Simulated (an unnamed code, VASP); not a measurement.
Lu: VASP beside the unnamed code

File INCAR:

```
  PREC = Accurate
  ENCUT = 520
  EDIFF = 1E-6
  ISMEAR = -1
  SIGMA = 0.05
  LREAL = False
  LASPH = True
  NELM = 100
  ALGO = Normal
  ISIF = 2
  LWAVE = False
  LCHARG = True
  GGA = PE
  LELF = True
  LVHAR = True
  NBANDS = 32
```

KPOINTS

```
regular mesh
0
Gamma
  15 15 15
```

File POSCAR:

```
Lu
1.0
   -3.0550243758      3.0550243758      1.6320536643
    3.0550243758     -3.0550243758      1.6320536643
    3.0550243758      3.0550243758     -1.6320536643
Lu
2
Direct
   -0.3750000000     -0.1250000000     -0.2500000000
    0.3750000000      0.1250000000      0.2500000000
```

Input for the unnamed code:

```yaml
crystal:
  lattice:
    - [-3.0550243758, 3.0550243758, 1.6320536643]
    - [3.0550243758, -3.0550243758, 1.6320536643]
    - [3.0550243758, 3.0550243758, -1.6320536643]
  atoms:
    - { symbol: Lu, position: [-0.375, -0.125, -0.25] }
    - { symbol: Lu, position: [0.375, 0.125, 0.25] }
kpoints:
  mp_grid: { grid: [15, 15, 15] }
  band_path:
    path:
      - [0.0, 0.0, 0.0]
      - [0.0, 0.0, 0.5]
      - [-0.5, 0.5, 0.5]
      - [0.0, 0.0, 0.0]
      - [0.3213476246, 0.3213476246, -0.3213476246]
      - [-0.3213476246, 0.6786523754, 0.3213476246]
      - [-0.5, 0.5, 0.5]
      - [0.0, 0.0, 0.5]
      - [0.25, 0.25, 0.25]
    npoints: 8
scf:
  occupations: { method: fermi_dirac, width: 0.05 }
hamiltonian:
  xc: pbe
  pseudopotentials: { kind: paw }
output:
  forces: true
  stress: true
  eigenvalues: true
  populations: true
  dos: { projected: true, de: 0.2, e_range: [-14, 8] }
```

Change from the starting cell: volume scaled by 1, PAW files.

Alike in both runs: task single point; functional PBE; k mesh 15 × 15 × 15; occupations fermi-dirac, width 0.05 eV; no spin polarisation.

|  | VASP | unnamed code |
| --- | --- | --- |
| version | VASP 6.6.1 | unnamed code |
| potentials or method | VASP PAW PBE potentials, release 64 (Lu) | PAW with the unnamed code's default frozen-core files, scalar-relativistic |
| plane-wave cutoff (eV) | 520 | 420 |
| valence electrons in the cell | 50 | 50 |

|  | VASP | unnamed code | unnamed code less VASP |
| --- | --- | --- | --- |
| pressure (GPa) | 0.1 | 0.0 | -0.10 |

With one functional, cell and mesh, what is left measures potentials, basis and numerics.

Spin-orbit coupling is off throughout.

Cost of the runs:

- unnamed code: 23 s of wall time on 1 thread of an Intel Xeon 6975P-C (Granite Rapids), started by `dft run input.yaml --threads 1 --pin off --max-ram 2048MiB --backend cpu --events-out ev --progress --plain --runs-dir out`.

Each time is that of a single run on a shared host, so it is rough. A time includes anything else that the run computed. The unnamed code was a development build.
